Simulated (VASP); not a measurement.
Here is a VASP 6.6.1 calculation.

The input INCAR:

```
SYSTEM = MgO
PREC = Accurate ; ENCUT = 600
EDIFF = 1E-6 ; ISMEAR = -1
SIGMA = 0.05 ; LREAL = .False.
LASPH = .True. ; NELM = 120
ALGO = Normal ; ISIF = 2
LWAVE = .False. ; LCHARG = .False.
GGA = PS ; NBANDS = 11
GGA_COMPAT = .False.
```

File KPOINTS:

```
Automatic mesh
0
Gamma
  13 13 12
  0 0 0
```

POSCAR

```
MgO
1.0
    2.9380209034      0.0000000000      0.0000000000
   -1.4690104517      2.5444007392      0.0000000000
    0.0000000000      0.0000000000      2.6796800000
Mg O
1 1
Direct
    0.0000000000      0.0000000000      0.0000000000
    0.3333333333      0.6666666667      0.4962682111
```

Potentials or basis: VASP PAW PBE potentials, release 64 (Mg, O).

Command:

```console
$ cat potpaw_PBE.64/Mg/POTCAR potpaw_PBE.64/O/POTCAR > POTCAR
$ mpirun -np 1 vasp_std > vasp.out
```

(1) What does it give for the band gap on the k mesh?

(2) Predict the pressure.

(3) Predict the largest force.

## Answers

(1) 2.93 eV (least direct gap 3.33 eV).

(2) -4.5 GPa.

(3) 0.034 eV/Å.

Caveat: the cell stands under tension; the PAW data sets were made with another functional, which shifts forces and pressure a little.

The PBEsol single point behind this (2 atoms in its input) took 42 s of wall time on one MPI rank of AMD EPYC 7R43 (Zen 3). The host was shared, so the time is rough.
